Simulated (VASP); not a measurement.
# SiC in VASP: further runs

Runs on SiC. Level: r2SCAN. Tasks: single point.

All numbers are computed with VASP 6.6.1; they aren't measurements. Logs are shortened: lines on timing, memory, paths and dates and some standing lists are left out, and cuts for length are marked.

## (1) The cell of the first run

The structure is cubic, space group F-43m (No. 216). The conventional cell has a = 4.378 Å, b = 4.378 Å, c = 4.378 Å, α = 90.00°, β = 90.00°, γ = 90.00°. Within 2.5 Å of Si (site symmetry -43m) lie 4 C at 1.90 Å. Within 2.5 Å of C (site symmetry -43m) lie 4 Si at 1.90 Å.

## (2) Single point, r2SCAN

POSCAR

```
SiC
1.0
    0.0000000000      2.1890663044      2.1890663044
    2.1890663044      0.0000000000      2.1890663044
    2.1890663044      2.1890663044      0.0000000000
Si C
1 1
Direct
    0.0000000000      0.0000000000      0.0000000000
    0.7500000000      0.7500000000      0.7500000000
```

INCAR.step1

```
SYSTEM = SiC
ALGO     = Normal         ! electronic algorithm
EDIFF    = 1E-5           ! SCF threshold, eV
ENCUT    = 660            ! plane-wave cutoff, eV
GGA      = PE             ! functional
GGA_COMPAT= .False.      
ISMEAR   = 0              ! smearing method
LASPH    = .True.         ! aspherical terms in the spheres
LCHARG   = .False.        ! write CHGCAR
LREAL    = .False.        ! projectors in reciprocal space
LWAVE    = .True.         ! write WAVECAR
NBANDS   = 11             ! bands
NELM     = 120            ! most SCF steps
PREC     = Accurate       ! precision mode
SIGMA    = 0.01           ! smearing width, eV
```

INCAR.step2

```
SYSTEM = SiC
ALGO     = Normal         ! electronic algorithm
EDIFF    = 1E-6           ! SCF threshold, eV
ENCUT    = 660            ! plane-wave cutoff, eV
GGA_COMPAT= .False.      
ISIF     = 2              ! what is computed and relaxed
ISMEAR   = 0              ! smearing method
ISTART   = 1            
LASPH    = .True.         ! aspherical terms in the spheres
LCHARG   = .False.        ! write CHGCAR
LMIXTAU  = .True.       
LREAL    = .False.        ! projectors in reciprocal space
LWAVE    = .False.        ! write WAVECAR
METAGGA  = R2SCAN         ! meta-GGA
NBANDS   = 11             ! bands
NELM     = 120            ! most SCF steps
PREC     = Accurate       ! precision mode
SIGMA    = 0.01           ! smearing width, eV
```

KPOINTS

```
k-points
0
Gamma
  8 8 8
  0 0 0
```

Potentials or basis: VASP PAW PBE potentials, release 64 (Si, C).

Command:

```bash
$ cat potpaw_PBE.64/Si/POTCAR potpaw_PBE.64/C/POTCAR > POTCAR
$ cp INCAR.step1 INCAR
$ mpirun -np 1 vasp_std > vasp.out
$ cp INCAR.step2 INCAR
$ mpirun -np 1 vasp_std > vasp.out
```

OUTCAR:

```text
SYSTEM = SiC
   EDIFF = 1E-6
   ENCUT = 660
   ISIF = 2
   ISMEAR = 0
   ISTART = 1
   LASPH = .True.
   LREAL = .False.
   METAGGA = R2SCAN
   NELM = 120
   PREC = Accurate

 ion  position               nearest neighbor table
   1  0.000  0.000  0.000-   2 1.90   2 1.90   2 1.90   2 1.90
   2  0.750  0.750  0.750-   1 1.90   1 1.90   1 1.90   1 1.90

  LATTYP: Found a face centered cubic cell.
 ALAT       =     4.3781326088

  Lattice vectors:

 A1 = (   0.0000000000,   2.1890663044,   2.1890663044)
 A2 = (   2.1890663044,   0.0000000000,   2.1890663044)
 A3 = (   2.1890663044,   2.1890663044,   0.0000000000)

Analysis of symmetry for initial positions (statically):
=====================================================================
 Subroutine PRICEL returns:
 Original cell was already a primitive cell.

 Routine SETGRP: Setting up the symmetry group for a
 face centered cubic supercell.

 Subroutine GETGRP returns: Found 24 space group operations
 (whereof 24 operations were pure point group operations)
 out of a pool of 48 trial point group operations.

The static configuration has the point symmetry T_d .

Analysis of symmetry for dynamics (positions and initial velocities):
=====================================================================
 Subroutine PRICEL returns:
 Original cell was already a primitive cell.

 Routine SETGRP: Setting up the symmetry group for a
 face centered cubic supercell.

 Subroutine GETGRP returns: Found 24 space group operations
 (whereof 24 operations were pure point group operations)
 out of a pool of 48 trial point group operations.

The dynamic configuration has the point symmetry T_d .

 Subroutine INISYM returns: Found 24 space group operations
 (whereof 24 operations are pure point group operations),
 and found     1 'primitive' translations

----------------------------------------------------------------------------------------

                                     Primitive cell

  volume of cell :      20.9801

  direct lattice vectors                    reciprocal lattice vectors
     0.000000000  2.189066304  2.189066304    -0.228407883  0.228407883  0.228407883
     2.189066304  0.000000000  2.189066304     0.228407883 -0.228407883  0.228407883
     2.189066304  2.189066304  0.000000000     0.228407883  0.228407883 -0.228407883

  length of vectors
     3.095807257  3.095807257  3.095807257     0.395614058  0.395614058  0.395614058

  position of ions in fractional coordinates (direct lattice)
     0.000000000  0.000000000  0.000000000
     0.750000000  0.750000000  0.750000000

  ion indices of the primitive-cell ions
   primitive index   ion index
                 1           1
                 2           2

----------------------------------------------------------------------------------------

 KPOINTS: k-points

Automatic generation of k-mesh.
 Grid dimensions read from file:
 generate k-points for:    8    8    8

 Generating k-lattice:

  Cartesian coordinates                     Fractional coordinates (reciprocal lattice)
    -0.028550985  0.028550985  0.028550985     0.125000000  0.000000000  0.000000000
     0.028550985 -0.028550985  0.028550985     0.000000000  0.125000000  0.000000000
     0.028550985  0.028550985 -0.028550985     0.000000000  0.000000000  0.125000000

  Length of vectors
     0.049451757  0.049451757  0.049451757

  Shift w.r.t. Gamma in fractional coordinates (k-lattice)
     0.000000000  0.000000000  0.000000000

 Subroutine IBZKPT returns following result:
 ===========================================

 Found     29 irreducible k-points:

 Following reciprocal coordinates:
            Coordinates               Weight
  0.000000  0.000000  0.000000      1.000000
  0.125000  0.000000  0.000000      8.000000
  0.250000  0.000000  0.000000      8.000000
  0.375000  0.000000  0.000000      8.000000
  0.500000  0.000000  0.000000      4.000000
  0.125000  0.125000  0.000000      6.000000
[... 16 lines left out ...]
  0.500000  0.250000  0.125000     48.000000
 -0.375000  0.250000  0.125000     24.000000
 [... further k-points ...]
   k-points           NKPTS =     29   k-points in BZ     NKDIM =     29   number of bands    NBANDS=     11
   number of dos      NEDOS =    301   number of ions     NIONS =      2
   total plane-waves  NPLWV =  21952
   dimension x,y,z NGX =    28 NGY =   28 NGZ =   28
   dimension x,y,z NGXF=    56 NGYF=   56 NGZF=   56
   ions per type =               1   1
   NGX,Y,Z   is equivalent  to a cutoff of  15.04, 15.04, 15.04 a.u.
   NGXF,Y,Z  is equivalent  to a cutoff of  30.07, 30.07, 30.07 a.u.
 SYSTEM =  SiC
   PREC   = accura    normal or accurate (medium, high low for compatibility)
   ISTART =      1    job   : 0-new  1-cont  2-samecut
   ICHARG =      0    charge: 1-file 2-atom 10-const
   ISPIN  =      1    spin polarized calculation?
   LNONCOLLINEAR =      F non collinear calculations
   LSORBIT =      F    spin-orbit coupling
[... 37 lines left out ...]
  volume of cell :       20.98
 maximum number of plane-waves:       869
 NGX is ok and might be reduce to    28

 number of electron       8.0000000 magnetization

 Free energy of the ion-electron system (eV)
  ---------------------------------------------------
  ext. energy  EPLUGINS =         0.00000000
  ---------------------------------------------------
  free energy    TOTEN  =       -19.32699312 eV

  energy without entropy =      -19.32699312  energy(sigma->0) =      -19.32699312

 E-fermi :   7.8702     XC(G=0): -11.8719

 val. band max:        7.8272387777   @ k =   0.0000   0.0000   0.0000
 cond. band min:       9.5626067428   @ k =   0.5000   0.5000   0.0000
 fundamental gap:      1.7353679650
 Fermi energy:         7.8701934047

 k-point     1 :       0.0000    0.0000    0.0000
  band No.  band energies     occupation
      1      -8.2414      2.00000
      2       7.8272      2.00000
      3       7.8272      2.00000
      4       7.8272      2.00000
      5      14.4882      0.00000
      6      15.5755      0.00000
      7      15.5755      0.00000
      8      15.5755      0.00000
      9      22.9526      0.00000
     10      22.9526      0.00000
     11      25.3645      0.00000

 k-point     2 :       0.1250    0.0000    0.0000
  band No.  band energies     occupation
      1      -7.9293      2.00000
      2       6.2875      2.00000
      3       7.6178      2.00000
      4       7.6178      2.00000
      5      14.7423      0.00000
      6      15.9469      0.00000
      7      15.9469      0.00000
      8      16.1795      0.00000
      9      21.7550      0.00000
     10      21.7550      0.00000
     11      24.8490      0.00000

 k-point     3 :       0.2500    0.0000    0.0000
  band No.  band energies     occupation
      1      -7.0197      2.00000
      2       3.3826      2.00000
      3       7.1937      2.00000
      4       7.1937      2.00000
      5      14.2561      0.00000
      6      16.2191      0.00000
      7      16.2191      0.00000
      8      17.8651      0.00000
      9      21.6092      0.00000
     10      21.6092      0.00000
     11      23.8799      0.00000

 k-point     4 :       0.3750    0.0000    0.0000
  band No.  band energies     occupation
      1      -5.6541      2.00000
      2       0.5788      2.00000
      3       6.8495      2.00000
      4       6.8495      2.00000
      5      13.8337      0.00000
      6      15.7809      0.00000
      7      15.7809      0.00000
      8      18.6425      0.00000
      9      23.7224      0.00000
     10      23.7224      0.00000
     11      24.3151      0.00000
[... 239 lines left out ...]
 k-point    22 :       0.3750    0.2500    0.1250
  band No.  band energies     occupation
      1      -6.2310      2.00000
      2       3.1531      2.00000
      3       4.8932      2.00000
      4       6.5048      2.00000
      5      13.6747      0.00000
      6      15.9808      0.00000
      7      16.8212      0.00000
      8      18.5225      0.00000
      9      20.7875      0.00000
     10      24.6742      0.00000
     11      28.1992      0.00000

 k-point    23 :       0.5000    0.2500    0.1250
  band No.  band energies     occupation
      1      -4.9255      2.00000
      2       1.0952      2.00000
      3       4.1245      2.00000
      4       5.8445      2.00000
      5      13.6275      0.00000
      6      15.9215      0.00000
      7      17.6195      0.00000
      8      18.9260      0.00000
      9      22.0280      0.00000
     10      25.2296      0.00000
     11      28.1621      0.00000

 k-point    24 :      -0.3750    0.2500    0.1250
  band No.  band energies     occupation
      1      -4.0152      2.00000
      2      -0.1945      2.00000
      3       4.0018      2.00000
      4       5.5022      2.00000
      5      13.5731      0.00000
      6      15.5857      0.00000
      7      18.6087      0.00000
      8      19.5562      0.00000
      9      22.0217      0.00000
     10      24.9504      0.00000
     11      28.1903      0.00000

 [... further k-points ...]

------------------------ aborting loop because EDIFF is reached ----------------------------------------

  FORCE on cell =-STRESS in cart. coord.  units (eV):
  Direction    XX          YY          ZZ          XY          YZ          ZX
  --------------------------------------------------------------------------------------
  -------------------------------------------------------------------------------------
  Total       -0.4813796     -0.4813796     -0.4813796      0.0000000      0.0000000     -0.0000000
  in kB      -36.7613550    -36.7613550    -36.7613550      0.0000000      0.0000000     -0.0000000
  external PRESSURE =     -36.7613550 kB  Pullay stress =       0.0000000 kB

 VOLUME and BASIS-vectors are now :
 -----------------------------------------------------------------------------
  energy-cutoff  :      660.00
  volume of cell :       20.98
      direct lattice vectors                 reciprocal lattice vectors
     0.000000000  2.189066304  2.189066304    -0.228407883  0.228407883  0.228407883
     2.189066304  0.000000000  2.189066304     0.228407883 -0.228407883  0.228407883
     2.189066304  2.189066304  0.000000000     0.228407883  0.228407883 -0.228407883

 POSITION                                       TOTAL-FORCE (eV/Angst)
 -----------------------------------------------------------------------------------
      0.00000      0.00000      0.00000        -0.000000     -0.000000     -0.000000
      3.28360      3.28360      3.28360         0.000000      0.000000      0.000000
 -----------------------------------------------------------------------------------
    total drift:                                0.000000      0.000000      0.000000

  FREE ENERGIE OF THE ION-ELECTRON SYSTEM (eV)
  ---------------------------------------------------
  free  energy   TOTEN  =       -19.3269931193 eV

  energy  without entropy=      -19.3269931193  energy(sigma->0) =      -19.32699312
```

It took 57 s on 1 thread of Intel Xeon 8481C, shared host; peak memory 0.15 GiB.

Results:

- Free energy: -19.3270 eV
- Pressure: -3.7 GPa
- Band gap on the k mesh: 1.74 eV (least direct gap 5.04 eV)

Levels at points of the mesh, in eV from the valence-band top:
| k point | band 1 | band 2 | band 3 | band 4 | band 5 | band 6 | band 7 | band 8 |
| --- | --- | --- | --- | --- | --- | --- | --- | --- |
| (0.00, 0.00, 0.00) | -16.07 | 0.00 | 0.00 | 0.00 | 6.66 | 7.75 | 7.75 | 7.75 |
| (0.50, 0.00, 0.00) | -12.50 | -8.74 | -1.10 | -1.10 | 5.86 | 7.69 | 7.69 | 10.87 |
| (0.50, 0.50, 0.00) | -11.05 | -8.01 | -3.31 | -3.31 | 1.74 | 4.77 | 14.96 | 14.96 |

Caveat: the cell stands under tension; the PAW data sets were made with another functional, which shifts forces and pressure a little.

## (3) Single point, r2SCAN (z stretched by +0.5 %, x and y held)

POSCAR

```
SiC
1.0
    0.0000000000      2.1781754272      2.1890663044
    2.1781754272      0.0000000000      2.1890663044
    2.1781754272      2.1781754272      0.0000000000
Si C
1 1
Direct
    0.0000000000      0.0000000000      0.0000000000
    0.7500000000      0.7500000000      0.7500000000
```

INCAR.step1

```
SYSTEM = SiC
PREC     = Accurate       ! precision mode
ENCUT    = 660            ! plane-wave cutoff, eV
ISMEAR   = 0              ! smearing method
SIGMA    = 0.01           ! smearing width, eV
LREAL    = .False.        ! projectors in reciprocal space
LASPH    = .True.         ! aspherical terms in the spheres
NELM     = 120            ! most SCF steps
NBANDS   = 11             ! bands
GGA      = PE             ! functional
ALGO     = Normal         ! electronic algorithm
EDIFF    = 1E-5           ! SCF threshold, eV
LWAVE    = .True.         ! write WAVECAR
LCHARG   = .False.        ! write CHGCAR
GGA_COMPAT= .False.
```

INCAR.step2

```
SYSTEM = SiC
PREC     = Accurate       ! precision mode
ENCUT    = 660            ! plane-wave cutoff, eV
EDIFF    = 1E-6           ! SCF threshold, eV
ISMEAR   = 0              ! smearing method
SIGMA    = 0.01           ! smearing width, eV
LREAL    = .False.        ! projectors in reciprocal space
LASPH    = .True.         ! aspherical terms in the spheres
NELM     = 120            ! most SCF steps
ALGO     = Normal         ! electronic algorithm
ISIF     = 2              ! what is computed and relaxed
LWAVE    = .False.        ! write WAVECAR
LCHARG   = .True.         ! write CHGCAR
METAGGA  = R2SCAN         ! meta-GGA
LMIXTAU  = .True.       
LELF     = .True.         ! ELF
LVHAR    = .True.       
NBANDS   = 11             ! bands
ISTART   = 1            
GGA_COMPAT= .False.
```

KPOINTS

```
regular mesh
0
Gamma
  8 8 8
  0 0 0
```

Potentials or basis: VASP PAW PBE potentials, release 64 (Si, C).

Command:

```bash
$ cat potpaw_PBE.64/Si/POTCAR potpaw_PBE.64/C/POTCAR > POTCAR
$ cp INCAR.step1 INCAR
$ mpirun -np 1 vasp_std > vasp.out
$ cp INCAR.step2 INCAR
$ mpirun -np 1 vasp_std > vasp.out
```

Run time: 71 s. Hardware: 1 thread of Intel Xeon (Emerald Rapids), shared host; peak memory 0.17 GiB.

Results (log left out):

- Free energy: -19.3298 eV
- Pressure: -1.5 GPa
- Band gap on the k mesh: 1.70 eV (least direct gap 5.05 eV)

Stress tensor (GPa, compression positive):
```
-1.04  0.00  0.00
 0.00 -1.04  0.00
 0.00  0.00 -2.45
```

Levels at points of the mesh, in eV from the valence-band top:
```csv
k point,band 2,band 3,band 4,band 5,band 6,band 7
"(0.00, 0.00, 0.00)",-0.04,0.00,0.00,6.77,7.81,7.81
"(0.50, 0.00, 0.00)",-8.81,-1.15,-1.09,5.94,7.69,7.76
"(0.50, 0.50, 0.00)",-8.09,-3.30,-3.30,1.75,4.86,15.08
"(0.50, 0.00, 0.50)",-8.03,-3.36,-3.35,1.70,4.77,14.98
```

Caveat: the cell differs from its parent crystal (z stretched by +0.5 %, x and y held); the PAW data sets were made with another functional, which shifts forces and pressure a little.

## (4) Single point, r2SCAN (z stretched by -0.5 %, x and y held)

POSCAR

```
SiC
1.0
    0.0000000000      2.1781754272      2.1672845501
    2.1781754272      0.0000000000      2.1672845501
    2.1781754272      2.1781754272      0.0000000000
Si C
1 1
Direct
    0.0000000000      0.0000000000      0.0000000000
    0.7500000000      0.7500000000      0.7500000000
```

INCAR.step1

```
  PREC = Accurate
  ENCUT = 660
  ISMEAR = 0
  SIGMA = 0.01
  LREAL = False
  LASPH = True
  NELM = 120
  NBANDS = 11
  GGA = PE
  ALGO = Normal
  EDIFF = 1E-5
  LWAVE = True
  LCHARG = False
  GGA_COMPAT = False
```

INCAR.step2

```
  PREC = Accurate
  ENCUT = 660
  EDIFF = 1E-6
  ISMEAR = 0
  SIGMA = 0.01
  LREAL = False
  LASPH = True
  NELM = 120
  ALGO = Normal
  ISIF = 2
  LWAVE = False
  LCHARG = False
  METAGGA = R2SCAN
  LMIXTAU = True
  NBANDS = 11
  ISTART = 1
  GGA_COMPAT = False
```

KPOINTS

```
regular mesh
0
Gamma
  8 8 8
```

Command:

```bash
$ cat potpaw_PBE.64/Si/POTCAR potpaw_PBE.64/C/POTCAR > POTCAR
$ cp INCAR.step1 INCAR
$ mpirun -np 1 vasp_std > vasp.out
$ cp INCAR.step2 INCAR
$ mpirun -np 1 vasp_std > vasp.out
```

It took 90 s on 1 thread of Intel Xeon 8481C, shared host; peak memory 0.17 GiB.

It converged, with:

```yaml
Free_energy: -19.3301 eV
Pressure: 0.8 GPa
Band_gap_on_the_k_mesh: 1.67 eV (least direct gap 5.06 eV)
```

Stress tensor (GPa, compression positive):
```
0.29 0.00 0.00
0.00 0.29 0.00
0.00 0.00 1.68
```

Levels at points of the mesh, in eV from the valence-band top:
```
           k point  band 1  band 2  band 3  band 4  band 5  band 6  band 7  band 8  band 9
(0.00, 0.00, 0.00)  -16.25   -0.04   -0.04    0.00    6.89    7.86    7.88    7.88   15.14
(0.50, 0.00, 0.00)  -12.60   -8.88   -1.16   -1.10    6.03    7.72    7.80   10.97   17.47
(0.50, 0.50, 0.00)  -11.11   -8.05   -3.41   -3.41    1.67    4.76   15.17   15.17   16.11
(0.50, 0.00, 0.50)  -11.15   -8.11   -3.35   -3.35    1.71    4.85   15.11   15.27   16.03
```

Caveat: the cell differs from its parent crystal (z stretched by -0.5 %, x and y held); the PAW data sets were made with another functional, which shifts forces and pressure a little. A k mesh can miss the band edges.

## (5) Overview

```csv
cell,gap on the mesh (eV),pressure (GPa)
"a = 3.096 Å, angles 60.0°, 2 atoms",1.74,-3.7
"a = 3.088, b = 3.088, c = 3.080 Å, angles 60.1, 60.1, 59.8°, 2 atoms",1.70,-1.5
"a = 3.073, b = 3.073, c = 3.080 Å, angles 59.9, 59.9, 60.2°, 2 atoms",1.67,0.8
```

Alike in all rows: task single point; level r2SCAN; potentials or basis VASP PAW PBE potentials, release 64 (Si, C); no spin polarisation; k mesh 8 × 8 × 8; cutoff (eV) 660; smearing gaussian 0.01 eV.

Caveats: the PAW data sets were made with another functional, which shifts forces and pressure a little; the cell stands under tension (at least some runs).

Absolute energies hang on the potentials; compare differences alone.
